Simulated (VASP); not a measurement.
Pt: electric field gradients with PBE

Pt:

```
CELL_PARAMETERS angstrom
2.65120 0.00000 0.00000
0.00000 2.65120 0.00000
0.00000 0.00000 2.62495
ATOMIC_POSITIONS crystal
Pt 0.00000 0.00000 0.00000
```

This isn't the form of Pt at room conditions, which is fcc.

This cell differs from its parent crystal: x and y stretched by +1 %, z held.

- Program: VASP 6.6.1
- Task: electric field gradients
- Functional: PBE
- Potentials or basis: VASP PAW PBE potentials, release 64 (Pt)
- Cutoff: 400 eV
- k mesh: 12 × 12 × 12
- Occupations: fermi-dirac, width 0.08 eV
- Spin: no spin polarisation
- Dipole correction: no
- Further INCAR settings: ALGO = Normal; EDIFF = 1e-08; NBANDS = 11

The pressure is -3.9 GPa. The band gap on the k mesh is zero (bands 5 and 6 overlap by 2.95 eV) and the largest electric field gradient by atom is Pt -7.3 V/Å².

Stress tensor (GPa, compression positive):
```
-5.05  0.00  0.00
 0.00 -5.05  0.00
 0.00  0.00 -1.66
```

Levels at points of the mesh, in eV from the Fermi level:
| k point | band 2 | band 3 | band 4 | band 5 | band 6 | band 7 | band 8 | band 9 |
| --- | --- | --- | --- | --- | --- | --- | --- | --- |
| (0.00, 0.00, 0.00) | -5.43 | -5.36 | 0.28 | 0.33 | 0.33 | 14.97 | 14.97 | 15.38 |
| (0.50, 0.00, 0.00) | -4.87 | -1.74 | -1.65 | -0.36 | 0.52 | 4.24 | 16.58 | 19.46 |
| (0.50, 0.50, 0.00) | -4.53 | -1.29 | -1.29 | 1.81 | 4.45 | 4.45 | 9.10 | 13.23 |
| (0.00, 0.00, 0.50) | -4.78 | -1.81 | -1.81 | -0.28 | 0.49 | 4.52 | 16.46 | 19.41 |
| (0.50, 0.00, 0.50) | -4.36 | -1.44 | -1.35 | 1.90 | 4.54 | 4.59 | 9.32 | 13.30 |
| (0.50, 0.50, 0.50) | -4.61 | -4.50 | 1.96 | 2.06 | 9.89 | 9.91 | 9.91 | 10.12 |

Electric field gradients, principal values (V/Å²):
```csv
atom,least,middle,greatest (by size)
1 Pt,3.629,3.629,-7.257
```

Run time: 12 s on 1 thread of Intel Xeon 8481C, with other jobs on the host, peak memory 0.14 GiB.

Caveat: the cell differs from its parent crystal (x and y stretched by +1 %, z held); the cell stands under tension; without QUAD_EFG the Cq values of the log hold for a quadrupole moment of 1 mb, not for the nuclei; spin-orbit coupling is left out, which moves the levels of the heavy elements.
